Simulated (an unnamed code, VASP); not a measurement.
**SrO in VASP and in the unnamed code**

```
Sr O
1.0
     0.00000    2.50702    2.50702
     2.50702    0.00000    2.50702
     2.50702    2.50702    0.00000
Sr O
1 1
Direct
  0.00000 0.00000 0.00000
  0.50000 0.50000 0.50000
```

Change from the starting cell: strained cell.

Alike in both runs: task relaxation of the atoms; functional LDA; k mesh 8 × 8 × 8; occupations gaussian, width 0.02 eV; no spin polarisation.

|  | VASP | unnamed code |
| --- | --- | --- |
| version | VASP 6.6.1 | unnamed code |
| potentials or method | VASP PAW LDA potentials, release 64 (Sr_sv, O), cutoff 520 eV | scalar-relativistic, plane waves, PAW |
| valence electrons in the cell | 16 | 16 |

|  | VASP | unnamed code | unnamed code less VASP |
| --- | --- | --- | --- |
| gap on the k mesh at the Fermi level, each at its own relaxed structure (eV) | 3.03 | 3.10 | +0.068 |

LDA's correlation is that of Perdew and Zunger in VASP and of Perdew and Wang (1992) in the unnamed code. The unnamed code's warnings: stress scf threshold loose.

Noted on VASP's run: the relaxation stopped at its first step, so nothing moved.

Cost of the runs:

|  | VASP | unnamed code |
| --- | --- | --- |
| wall time | not given | 0.6 s |
| run on | 1 core | 4 threads |
| processor | Intel Xeon 6975P-C | Intel Xeon 6975P-C (Granite Rapids) |
| launch command | `mpirun -np 1 vasp_std > vasp.out` | `dft run input.yaml --threads 4 --pin off --max-ram 10240MiB --backend cpu --events-out ev --progress --plain --runs-dir out` |

Each time is that of a single run on a shared host, so it is rough. The unnamed code's time covers its whole relaxation. The unnamed code was a development build.
